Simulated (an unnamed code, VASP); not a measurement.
TaC in VASP and in the unnamed code

```
Ta C
1.0
     0.00000    2.23772    2.23772
     2.23772    0.00000    2.23772
     2.23772    2.23772    0.00000
Ta C
1 1
Direct
  0.00000 0.00000 0.00000
  0.50000 0.50000 0.50000
```

Alike in both runs: task single point; functional LDA; k mesh 10 × 10 × 10; occupations fermi-dirac, width 0.05 eV; no spin polarisation.

|  | VASP | unnamed code |
| --- | --- | --- |
| version | VASP 6.6.1 | unnamed code |
| potentials or method | VASP PAW LDA potentials, release 64 (Ta_sv_GW, C) | unnamed-code PAW |
| plane-wave cutoff (eV) | 700 | 420 |
| valence electrons in the cell | 17 | 17 |

```csv
,VASP,unnamed code,unnamed code less VASP
gap on the k mesh at the Fermi level (eV),none,none,-
pressure (GPa),-12.9,-13.8,-0.85
```

LDA's correlation is that of Perdew and Zunger in VASP and of Perdew and Wang (1992) in the unnamed code. A gap of «none» marks a metal or a gap that the smearing closes.

Neither program's run includes spin-orbit coupling.

How long it took:

|  | VASP | unnamed code |
| --- | --- | --- |
| wall time | not given | 1.4 s |
| run on | 1 core | 2 threads |
| processor | Intel Xeon Platinum 8259CL (Skylake/Cascade Lake) | Arm Neoverse V1 |
| launch command | `mpirun -np 1 vasp_std > vasp.out` | `dft run input.yaml --threads 2 --pin off --max-ram 5632MiB --backend cpu --events-out ev --progress --plain --runs-dir out` |

Each time is that of a single run on a shared host, so it is rough. A run may also have computed things that aren't shown. The unnamed code was a development build. These times show the scale of the cost.
